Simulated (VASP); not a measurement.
# GaAs (F-43m) in VASP: notebook

GaAs is run at these levels: LDA; tasks: single point.

Everything below comes from runs of VASP 6.6.1. Logs are shortened: lines on timing, memory, paths and dates and some standing lists are left out, and cuts for length are marked.

## (1) The cell of the first run

The structure is cubic, space group F-43m (No. 216). Conventional cell: a = 5.603 Å, b = 5.603 Å, c = 5.603 Å, α = 90.00°, β = 90.00°, γ = 90.00°. Ga (site symmetry -43m) has 4 As at 2.43 Å within 3.2 Å. Within 3.2 Å of As (site symmetry -43m) lie 4 Ga at 2.43 Å.

## (2) Single point, LDA

Input file INCAR:

```
SYSTEM = GaAs
ALGO = Normal ; EDIFF = 1E-6
ENCUT = 500 ; GGA = CA
GGA_COMPAT = .False. ; ISIF = 2
ISMEAR = 0 ; LASPH = .True.
LCHARG = .False. ; LREAL = .False.
LWAVE = .False. ; NBANDS = 16
NELM = 120 ; PREC = Accurate
SIGMA = 0.02
```

Input file KPOINTS:

```
k-points
0
Gamma
  12 12 12
  0 0 0
```

Input file POSCAR:

```
GaAs
1.0
    0.0000000000      2.8016867472      2.8016867472
    2.8016867472      0.0000000000      2.8016867472
    2.8016867472      2.8016867472      0.0000000000
Ga As
1 1
Direct
    0.0000000000      0.0000000000      0.0000000000
    0.7500000000      0.7500000000      0.7500000000
```

Potentials or basis: VASP PAW LDA potentials, release 64 (Ga_d, As).

Started as:

```sh
> cat potpaw_LDA.64/Ga_d/POTCAR potpaw_LDA.64/As/POTCAR > POTCAR
> mpirun -np 1 vasp_std > vasp.out
```

OUTCAR:

```text
SYSTEM = GaAs
   EDIFF = 1E-6
   ENCUT = 500
   GGA = CA
   ISIF = 2
   ISMEAR = 0
   LASPH = .True.
   LREAL = .False.
   NELM = 120
   PREC = Accurate

 ion  position               nearest neighbor table
   1  0.000  0.000  0.000-   2 2.43   2 2.43   2 2.43   2 2.43
   2  0.750  0.750  0.750-   1 2.43   1 2.43   1 2.43   1 2.43

  LATTYP: Found a face centered cubic cell.
 ALAT       =     5.6033734944

  Lattice vectors:

 A1 = (   0.0000000000,   2.8016867472,   2.8016867472)
 A2 = (   2.8016867472,   0.0000000000,   2.8016867472)
 A3 = (   2.8016867472,   2.8016867472,   0.0000000000)

Analysis of symmetry for initial positions (statically):
=====================================================================
 Subroutine PRICEL returns:
 Original cell was already a primitive cell.

 Routine SETGRP: Setting up the symmetry group for a
 face centered cubic supercell.

 Subroutine GETGRP returns: Found 24 space group operations
 (whereof 24 operations were pure point group operations)
 out of a pool of 48 trial point group operations.

The static configuration has the point symmetry T_d .

Analysis of symmetry for dynamics (positions and initial velocities):
=====================================================================
 Subroutine PRICEL returns:
 Original cell was already a primitive cell.

 Routine SETGRP: Setting up the symmetry group for a
 face centered cubic supercell.

 Subroutine GETGRP returns: Found 24 space group operations
 (whereof 24 operations were pure point group operations)
 out of a pool of 48 trial point group operations.

The dynamic configuration has the point symmetry T_d .

 Subroutine INISYM returns: Found 24 space group operations
 (whereof 24 operations are pure point group operations),
 and found     1 'primitive' translations

----------------------------------------------------------------------------------------

                                     Primitive cell

  volume of cell :      43.9834

  direct lattice vectors                    reciprocal lattice vectors
     0.000000000  2.801686747  2.801686747    -0.178463920  0.178463920  0.178463920
     2.801686747  0.000000000  2.801686747     0.178463920 -0.178463920  0.178463920
     2.801686747  2.801686747  0.000000000     0.178463920  0.178463920 -0.178463920

  length of vectors
     3.962183395  3.962183395  3.962183395     0.309108577  0.309108577  0.309108577

  position of ions in fractional coordinates (direct lattice)
     0.000000000  0.000000000  0.000000000
     0.750000000  0.750000000  0.750000000

  ion indices of the primitive-cell ions
   primitive index   ion index
                 1           1
                 2           2

----------------------------------------------------------------------------------------

 KPOINTS: k-points

Automatic generation of k-mesh.
 Grid dimensions read from file:
 generate k-points for:   12   12   12

 Generating k-lattice:

  Cartesian coordinates                     Fractional coordinates (reciprocal lattice)
    -0.014871993  0.014871993  0.014871993     0.083333333  0.000000000  0.000000000
     0.014871993 -0.014871993  0.014871993     0.000000000  0.083333333  0.000000000
     0.014871993  0.014871993 -0.014871993     0.000000000  0.000000000  0.083333333

  Length of vectors
     0.025759048  0.025759048  0.025759048

  Shift w.r.t. Gamma in fractional coordinates (k-lattice)
     0.000000000  0.000000000  0.000000000

 Subroutine IBZKPT returns following result:
 ===========================================

 Found     72 irreducible k-points:

 Following reciprocal coordinates:
            Coordinates               Weight
  0.000000  0.000000  0.000000      1.000000
  0.083333  0.000000  0.000000      8.000000
  0.166667  0.000000  0.000000      8.000000
  0.250000  0.000000  0.000000      8.000000
  0.333333  0.000000  0.000000      8.000000
  0.416667  0.000000  0.000000      8.000000
[... 16 lines left out ...]
  0.500000  0.166667  0.000000     24.000000
 -0.416667  0.166667  0.000000     24.000000
 [... further k-points ...]
   k-points           NKPTS =     72   k-points in BZ     NKDIM =     72   number of bands    NBANDS=     16
   number of dos      NEDOS =    301   number of ions     NIONS =      2
   total plane-waves  NPLWV =  27000
   dimension x,y,z NGX =    30 NGY =   30 NGZ =   30
   dimension x,y,z NGXF=    60 NGYF=   60 NGZF=   60
   ions per type =               1   1
   NGX,Y,Z   is equivalent  to a cutoff of  12.59, 12.59, 12.59 a.u.
   NGXF,Y,Z  is equivalent  to a cutoff of  25.17, 25.17, 25.17 a.u.
 SYSTEM =  GaAs
   PREC   = accura    normal or accurate (medium, high low for compatibility)
   ISTART =      0    job   : 0-new  1-cont  2-samecut
   ICHARG =      2    charge: 1-file 2-atom 10-const
   ISPIN  =      1    spin polarized calculation?
   LNONCOLLINEAR =      F non collinear calculations
   LSORBIT =      F    spin-orbit coupling
   LASPH  =      T    aspherical Exc in radial PAW
   ENCUT  =  500.0 eV  36.75 Ry    6.06 a.u.   7.22  7.22  7.22*2*pi/ulx,y,z
   NELM   =    120;   NELMIN=  2; NELMDL= -5     # of ELM steps
   EDIFF  = 0.1E-05   stopping-criterion for ELM
   LREAL  =      F    real-space projection
   EDIFFG = 0.1E-04   stopping-criterion for IOM
   NSW    =      0    number of steps for IOM
   IBRION =     -1    ionic relax: 0-MD 1-quasi-New 2-CG
   NFREE  =      0    steps in history (QN), initial steepest desc. (CG)
   ISIF   =      2    stress and relaxation
   ISYM   =      2    0-nonsym 1-usesym 2-fastsym
   POTIM  = 0.5000    time-step for ionic-motion
   TEBEG  =    0.0;   TEEND  =   0.0 temperature during run
   PSTRESS=    0.0 pullay stress
   NELECT =      18.0000    total number of electrons
   NUPDOWN=      -1.0000    fix difference up-down
   EMIN   =  10.00;   EMAX   =-10.00  energy-range for DOS
   EFERMI =   0.00;   METHOD = LEGACY
   ISMEAR =     0;   SIGMA  =   0.02  broadening in eV -4-tet -1-fermi 0-gaus
   EFERMI_NEDOS =   21; number of points for ismear=-14 and -15
   IALGO  =     38    algorithm
   IMIX   =      4    mixing-type and parameters
     AMIX     =   0.40;   BMIX     =  1.00
     AMIX_MAG =   1.60;   BMIX_MAG =  1.00
  volume/ion in A,a.u.               =      21.99       148.41
  Fermi-wavevector in a.u.,A,eV,Ry     =   1.215447  2.296862 20.100048  1.477312
  Thomas-Fermi vector in A             =   2.350834
   LORBIT       =      0    0 simple, 1 ext, 2 COOP (PROOUT), +10 PAW based schemes
   GGA     = CA    functional components
   LHFCALC =     F    Hartree Fock is set to
   AEXX    =    0.0000 exact exchange contribution
   IVDW    =     0    specifies the selected vdW correction
   LEPSILON=     F    determine dielectric tensor
   LRPA    =     F    only Hartree local field effects (RPA)
 non-spin polarized calculation
 Gauss-broadening in eV      SIGMA  =   0.02
  energy-cutoff  :      500.00
  volume of cell :       43.98
 maximum number of plane-waves:      1139
 NGX is ok and might be reduce to    30

 number of electron      18.0000013 magnetization

 Free energy of the ion-electron system (eV)
  ---------------------------------------------------
  ext. energy  EPLUGINS =         0.00000000
  ---------------------------------------------------
  free energy    TOTEN  =        -9.64197117 eV

  energy without entropy =       -9.64197117  energy(sigma->0) =       -9.64197117

 E-fermi :   4.2131     XC(G=0): -10.0314

 val. band max:        4.0595743330   @ k =   0.0000   0.0000   0.0000
 cond. band min:       4.5949940947   @ k =   0.0000   0.0000   0.0000
 fundamental gap:      0.5354197617
 Fermi energy:         4.2131412372

 k-point     1 :       0.0000    0.0000    0.0000
  band No.  band energies     occupation
      1     -10.9184      2.00000
      2     -10.9184      2.00000
      3     -10.9184      2.00000
      4     -10.8335      2.00000
      5     -10.8335      2.00000
      6      -8.9002      2.00000
[... 8 lines left out ...]
     15      14.2987      0.00000
     16      14.2987      0.00000

 k-point     2 :       0.0833    0.0000    0.0000
  band No.  band energies     occupation
      1     -10.9252      2.00000
      2     -10.9166      2.00000
      3     -10.9166      2.00000
      4     -10.8337      2.00000
      5     -10.8337      2.00000
      6      -8.8152      2.00000
[... 8 lines left out ...]
     15      13.7027      0.00000
     16      13.7027      0.00000

 k-point     3 :       0.1667    0.0000    0.0000
  band No.  band energies     occupation
      1     -10.9429      2.00000
      2     -10.9120      2.00000
      3     -10.9120      2.00000
      4     -10.8338      2.00000
      5     -10.8338      2.00000
      6      -8.5676      2.00000
[... 8 lines left out ...]
     15      13.1269      0.00000
     16      13.1269      0.00000

 k-point     4 :       0.2500    0.0000    0.0000
  band No.  band energies     occupation
      1     -10.9650      2.00000
      2     -10.9063      2.00000
      3     -10.9063      2.00000
      4     -10.8332      2.00000
      5     -10.8332      2.00000
      6      -8.1807      2.00000
[... 8 lines left out ...]
     15      13.1087      0.00000
     16      13.1087      0.00000
[... 324 lines left out ...]
 k-point    22 :       0.4167    0.1667    0.0000
  band No.  band energies     occupation
      1     -11.0014      2.00000
      2     -10.8941      2.00000
      3     -10.8900      2.00000
      4     -10.8410      2.00000
      5     -10.8269      2.00000
      6      -7.2932      2.00000
[... 8 lines left out ...]
     15      15.0309      0.00000
     16      15.9467      0.00000

 k-point    23 :       0.5000    0.1667    0.0000
  band No.  band energies     occupation
      1     -11.0085      2.00000
      2     -10.8933      2.00000
      3     -10.8887      2.00000
      4     -10.8378      2.00000
      5     -10.8279      2.00000
      6      -6.9174      2.00000
[... 8 lines left out ...]
     15      15.6378      0.00000
     16      16.0384      0.00000

 k-point    24 :      -0.4167    0.1667    0.0000
  band No.  band energies     occupation
      1     -11.0086      2.00000
      2     -10.8935      2.00000
      3     -10.8897      2.00000
      4     -10.8346      2.00000
      5     -10.8306      2.00000
      6      -6.8558      2.00000
[... 8 lines left out ...]
     15      14.4884      0.00000
     16      15.1638      0.00000

 [... further k-points ...]

------------------------ aborting loop because EDIFF is reached ----------------------------------------

  FORCE on cell =-STRESS in cart. coord.  units (eV):
  Direction    XX          YY          ZZ          XY          YZ          ZX
  --------------------------------------------------------------------------------------
  -------------------------------------------------------------------------------------
  Total        0.0851820      0.0851820      0.0851820     -0.0000000     -0.0000000     -0.0000000
  in kB        3.1029141      3.1029141      3.1029141     -0.0000000     -0.0000000     -0.0000000
  external PRESSURE =       3.1029141 kB  Pullay stress =       0.0000000 kB

 VOLUME and BASIS-vectors are now :
 -----------------------------------------------------------------------------
  energy-cutoff  :      500.00
  volume of cell :       43.98
      direct lattice vectors                 reciprocal lattice vectors
     0.000000000  2.801686747  2.801686747    -0.178463920  0.178463920  0.178463920
     2.801686747  0.000000000  2.801686747     0.178463920 -0.178463920  0.178463920
     2.801686747  2.801686747  0.000000000     0.178463920  0.178463920 -0.178463920

 POSITION                                       TOTAL-FORCE (eV/Angst)
 -----------------------------------------------------------------------------------
      0.00000      0.00000      0.00000        -0.000000      0.000000      0.000000
      4.20253      4.20253      4.20253         0.000000     -0.000000     -0.000000
 -----------------------------------------------------------------------------------
    total drift:                                0.000000      0.000000      0.000000

  FREE ENERGIE OF THE ION-ELECTRON SYSTEM (eV)
  ---------------------------------------------------
  free  energy   TOTEN  =        -9.6419711657 eV

  energy  without entropy=       -9.6419711657  energy(sigma->0) =       -9.64197117
```

Wall time 77 s (1 thread of Intel Xeon (Emerald Rapids), shared host); peak memory 0.18 GiB.

Results:

```
Free energy            : -9.6420 eV
Pressure               : 0.3 GPa
Band gap on the k mesh : 0.54 eV
```

Caveat: semilocal functionals underestimate gaps, and a narrow one can read as zero. A k mesh can miss the band edges.

## (3) Single point, LDA (23.31 Å³/atom)

This run uses another cell than the first one, of 23.31 Å³/atom.

Input file INCAR:

```
SYSTEM = GaAs
PREC = Accurate
ENCUT = 500
EDIFF = 1E-6
ISMEAR = 0
SIGMA = 0.02
LREAL = .False.
LASPH = .True.
NELM = 120
ALGO = Normal
ISIF = 2
LWAVE = .False.
LCHARG = .False.
NBANDS = 16
GGA_COMPAT = .False.
```

Input file KPOINTS:

```
Automatic mesh
0
Gamma
  12 12 12
  0 0 0
```

Input file POSCAR:

```
GaAs
1.0
    0.0000000000      2.8566357319      2.8566357319
    2.8566357319      0.0000000000      2.8566357319
    2.8566357319      2.8566357319      0.0000000000
Ga As
1 1
Direct
    0.0000000000      0.0000000000      0.0000000000
    0.7500000000      0.7500000000      0.7500000000
```

Potentials or basis: VASP PAW LDA potentials, release 64 (Ga_d, As).

Started as:

```sh
> cat potpaw_LDA.64/Ga_d/POTCAR potpaw_LDA.64/As/POTCAR > POTCAR
> mpirun -np 1 vasp_std > vasp.out
```

Wall time 50 s (1 thread of Intel Xeon 8481C, shared host); peak memory 0.19 GiB.

Results (log left out):

| Quantity | Value |
| --- | --- |
| Free energy | -9.6137 eV |
| Pressure | -3.5 GPa |
| Band gap on the k mesh | 0.10 eV |

Levels at points of the mesh, in eV from the valence-band top:
```
           k point  band 5  band 6  band 7  band 8  band 9  band 10  band 11  band 12  band 13  band 14
(0.00, 0.00, 0.00)  -14.80  -12.54    0.00    0.00    0.00     0.10     3.66     3.66     3.66     7.24
(0.50, 0.00, 0.00)  -14.80  -10.88   -6.52   -1.10   -1.10     0.78     4.57     4.57     7.53     9.97
(0.50, 0.50, 0.00)  -14.79  -10.18   -6.73   -2.58   -2.58     1.40     1.57     9.79     9.79    10.51
```

Caveat: the cell stands under tension; semilocal functionals underestimate gaps, and a narrow one can read as zero.

## (4) Single point, LDA (20.01 Å³/atom)

This run uses another cell than the first one, of 20.01 Å³/atom.

Input file INCAR:

```
SYSTEM = GaAs
PREC     = Accurate       ! precision mode
ENCUT    = 500            ! plane-wave cutoff, eV
EDIFF    = 1E-6           ! SCF threshold, eV
ISMEAR   = 0              ! smearing method
SIGMA    = 0.02           ! smearing width, eV
LREAL    = .FALSE.        ! projectors in reciprocal space
LASPH    = .TRUE.         ! aspherical terms in the spheres
NELM     = 120            ! most SCF steps
ALGO     = Normal         ! electronic algorithm
ISIF     = 2              ! what is computed and relaxed
LWAVE    = .FALSE.        ! write WAVECAR
LCHARG   = .FALSE.        ! write CHGCAR
NBANDS   = 16             ! bands
GGA_COMPAT= .FALSE.
```

Input file KPOINTS:

```
Automatic mesh
0
G
  12 12 12
  0 0 0
```

Input file POSCAR:

```
GaAs
1.0
    0.0000000000      2.7149804493      2.7149804493
    2.7149804493      0.0000000000      2.7149804493
    2.7149804493      2.7149804493      0.0000000000
Ga As
1 1
Direct
    0.0000000000      0.0000000000      0.0000000000
    0.7500000000      0.7500000000      0.7500000000
```

Started as:

```sh
> cat potpaw_LDA.64/Ga_d/POTCAR potpaw_LDA.64/As/POTCAR > POTCAR
> mpirun -np 1 vasp_std > vasp.out
```

Run time: 30 s. Hardware: 1 thread of Intel Xeon 8481C, shared host; peak memory 0.17 GiB.

The run converged. Its results:

```yaml
Free_energy: -9.5336 eV
Pressure: 9.2 GPa
Band_gap_on_the_k_mesh: 1.10 eV (least direct gap 1.28 eV)
```

Levels at points of the mesh, in eV from the valence-band top:
```csv
k point,band 7,band 8,band 9,band 10,band 11,band 12
"(0.00, 0.00, 0.00)",0.00,0.00,0.00,1.28,3.69,3.69
"(0.50, 0.00, 0.00)",-7.41,-1.34,-1.34,1.22,4.61,4.61
"(0.50, 0.50, 0.00)",-7.48,-3.15,-3.15,1.10,1.46,11.03
```

Caveat: the cell stands under pressure. A k mesh can miss the band edges.

## (5) Summary

| cell | gap on the mesh (eV) | pressure (GPa) |
| --- | --- | --- |
| a = 3.962 Å, angles 60.0°, 2 atoms | 0.54 | 0.3 |
| a = 4.040 Å, angles 60.0°, 2 atoms | 0.10 | -3.5 |
| a = 3.840 Å, angles 60.0°, 2 atoms | 1.10 | 9.2 |

Alike in all rows: task single point; level LDA; potentials or basis VASP PAW LDA potentials, release 64 (Ga_d, As); no spin polarisation; k mesh 12 × 12 × 12; cutoff (eV) 500; smearing gaussian 0.02 eV.

Caveats: semilocal functionals underestimate gaps, and a narrow one can read as zero (at least some runs); the cell stands under tension (at least some runs); the cell stands under pressure (at least some runs).

Absolute energies hang on the potentials; compare differences alone.
